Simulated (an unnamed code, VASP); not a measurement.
## Hg in VASP and in the unnamed code

```xyz
3
Lattice="5.9220 0.0000 0.0000 -2.9610 5.1286 0.0000 0.0000 0.0000 3.4953" Properties=species:S:1:pos:R:3 pbc="T T T"
Hg   -1.4805    2.5643    2.3302
Hg    2.9610    0.0000    0.0000
Hg    1.4805    2.5643    1.1651
```

Alike in both runs: functional PBE; k mesh 6 × 6 × 4; occupations gaussian, width 0.1 eV; no spin polarisation.

The unnamed code relaxed the structure, and its values are those at the end. VASP's run is a single point on that final structure, the one shown.

|  | VASP | unnamed code |
| --- | --- | --- |
| version | VASP 6.6.1 | unnamed code |
| potentials or method | VASP PAW PBE potentials, release 64 (Hg_sv_GW) | scalar-relativistic, plane waves, PAW |
| plane-wave cutoff (eV) | 550 | 420 |
| valence electrons in the cell | 60 | 60 |

VASP gave:

- gap on the k mesh at the Fermi level (eV): none
- pressure (GPa): -0.3

Q: What did the unnamed code give for the same quantities?

A: gap on the k mesh at the Fermi level (eV): none; pressure (GPa): -0.1.

A gap of «none» marks a metal or a gap that the smearing closes.

The k mesh is coarse, so the values compare programs but aren't converged. Neither program's run includes spin-orbit coupling.
